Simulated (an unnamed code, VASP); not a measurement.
**Te2Mo in VASP and in the unnamed code**

```
Te Mo
1.0
     3.55666    0.00000    0.00000
    -1.77833    3.08015    0.00000
     0.00000    0.00000   15.34710
Te Mo
4 2
Cartesian
  0.0000 2.0534 2.0288
  1.7783 1.0267 9.7021
  1.7783 1.0267 13.3183
  0.0000 2.0534 5.6450
  0.0000 2.0534 11.5102
  1.7783 1.0267 3.8369
```

Alike in both runs: functional PBE; k mesh 9 × 9 × 2; occupations gaussian, width 0.02 eV; no spin polarisation.

The unnamed code relaxed the structure, and its values are those at the end. VASP's run is a single point on that final structure, the one shown.

|  | VASP | unnamed code |
| --- | --- | --- |
| version | VASP 6.6.1 | unnamed code |
| potentials or method | VASP PAW PBE potentials, release 64 (Te, Mo_sv) | scalar-relativistic, plane waves, PAW |
| plane-wave cutoff (eV) | 520 | 420 |
| valence electrons in the cell | 52 | 92 |

The unnamed code gave:

| Item | Value |
| --- | --- |
| gap on the k mesh at the Fermi level (eV) | 1.03 |
| least direct gap on the mesh (eV) | 1.03 |
| pressure (GPa) | 0.0 |
| rms of the force components (eV/Å) | 0.000 |

Question: Which values does VASP return?

Answer: gap on the k mesh at the Fermi level (eV): 1.03; least direct gap on the mesh (eV): 1.03; pressure (GPa): 0.0; rms of the force components (eV/Å): 0.006.

VASP's potentials hold 52 valence electrons a cell and the unnamed code's 92, so a difference there can come from the potentials and not from the codes.

Spin-orbit coupling is off throughout.

Cost of the runs:

|  | VASP | unnamed code |
| --- | --- | --- |
| wall time | not given | 78 s |
| run on | 1 core | 1 thread |
| processor | Intel Xeon Platinum 8488C (Sapphire Rapids) | Intel Xeon 6975P-C (Granite Rapids) |
| launch command | `mpirun -np 1 vasp_std > vasp.out` | `dft run input.yaml --threads 1 --pin off --max-ram 2560MiB --backend cpu --events-out ev --progress --plain --runs-dir out` |

Each run was timed once on a shared host, so it is rough. The unnamed code's time covers its whole relaxation, of 12 steps. The unnamed code was a development build.
